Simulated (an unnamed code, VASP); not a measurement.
CoSi2 in VASP and in the unnamed code

```
Co Si
1.0
     0.00000    2.98169    2.10806
     2.98169    0.00000    2.10806
     2.98169    2.98169    0.00000
Co Si
1 2
Direct
  0.00000 0.00000 0.00000
  0.25000 0.25000 0.25000
  0.75000 0.75000 0.75000
```

Alike in both runs: task single point; functional PBEsol; k mesh 18 × 18 × 18; occupations gaussian, width 0.15 eV; no spin polarisation.

|  | VASP | unnamed code |
| --- | --- | --- |
| version | VASP 6.6.1 | unnamed code |
| potentials or method | VASP PAW PBE potentials, release 64 (Co, Si) | scalar-relativistic, plane waves, PAW |
| plane-wave cutoff (eV) | 520 | 420 |
| valence electrons in the cell | 17 | 25 |

VASP gave:

- gap on the k mesh at the Fermi level (eV): none
- pressure (GPa): 16.0
- traceless stress, the component that is largest in VASP (GPa): 60.14

Problem. Which values does the unnamed code return?

Solution. gap on the k mesh at the Fermi level (eV): none; pressure (GPa): 15.8; traceless stress, the component that is largest in VASP (GPa): 60.14.

VASP's potentials were made for PBE, not for PBEsol. A gap of «none» marks a metal or a gap that the smearing closes. VASP's potentials hold 17 valence electrons a cell and the unnamed code's 25, so a difference there can come from the potentials and not from the codes.

Cost of the runs:

|  | VASP | unnamed code |
| --- | --- | --- |
| wall time | not given | 11 s |
| run on | 1 core | 1 thread |
| processor | Intel Xeon Platinum 8488C (Sapphire Rapids) | Intel Xeon 6975P-C (Granite Rapids) |
| launch command | `mpirun -np 1 vasp_std > vasp.out` | `dft run input.yaml --threads 1 --pin off --max-ram 2560MiB --backend cpu --events-out ev --progress --plain --runs-dir out` |

Each time is that of a single run on a host shared with other jobs, which can slow it. A time includes anything else that the run computed. The unnamed code was a development build.
